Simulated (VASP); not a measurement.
Set up this calculation in VASP 6.6.1, as the native input.

* Task: relaxation of cell and atoms
* Functional: PBE
* Potentials or basis: VASP PAW PBE potentials, release 64 (Si)
* Cutoff: 600 eV
* k mesh: 4 × 2 × 2
* Occupations: gaussian, width 0.1 eV
* Spin: no spin polarisation
* Dipole correction: no
* Further INCAR settings: ALGO = Normal; EDIFF = 1e-07; IBRION = 2; EDIFFG = -0.025; NSW = 80; ISIF = 3

The structure of Si lies in POSCAR:

```
Si
1.0
    0.0385056444      0.0171096230      3.9678040269
   -6.4489687266      0.1191499088     -0.0646645217
    3.3477552291     -6.6436671497      0.0026054140
Si
8
Direct
   -0.0086029602      0.5037829989      0.6669504788
    1.0197146589      0.5162773496      0.3586358227
    0.0121256050      0.1644789925      0.6633341784
    0.9694245694      0.8389045243      0.3539871891
    0.5137702548      0.2988972354      0.1689167445
    0.4718470781      0.7145885888      0.8202748246
    0.5056111432      0.8954235764      0.1659993127
    0.5161096507      0.0676467340      0.8019014493
```

These files were run (other wordings do the same):

INCAR

```
PREC = Accurate
ENCUT = 600
EDIFF = 1E-7
ISMEAR = 0
SIGMA = 0.1
LREAL = F
LASPH = T
NELM = 80
ALGO = Normal
ISIF = 3
LWAVE = F
LCHARG = F
GGA = PE
IBRION = 2
NSW = 80
EDIFFG = -0.025
```

KPOINTS

```
Automatic mesh
0
Gamma
  4 2 2
```

Potentials or basis: VASP PAW PBE potentials, release 64 (Si).

Command:

```sh
$ cat potpaw_PBE.64/Si/POTCAR > POTCAR
$ mpirun -np 1 vasp_std > vasp.out
```

Results of the run:

```
Relaxed volume                        : 20.98 Å³/atom
Relaxed cell                          : a = 3.881 Å, b = 6.476 Å, c = 7.423 Å, α = 115.90°, β = 90.00°, γ = 90.01°
Space group after relaxing (to 0.1 Å) : Cmmm (No. 65)
Energy gained by relaxing             : 198.6 meV/atom
Ionic steps                           : 22
Pressure after relaxing               : 0.0 GPa
Largest force after relaxing          : 0.020 eV/Å
Band gap on the k mesh                : 0.41 eV (least direct gap 0.88 eV)
```

Caveat: the k points lie up to 0.54 Å⁻¹ apart in the final cell.

Run time: 17 min on 1 thread of Intel Xeon 8259CL, with other jobs on the host, peak memory 0.32 GiB.
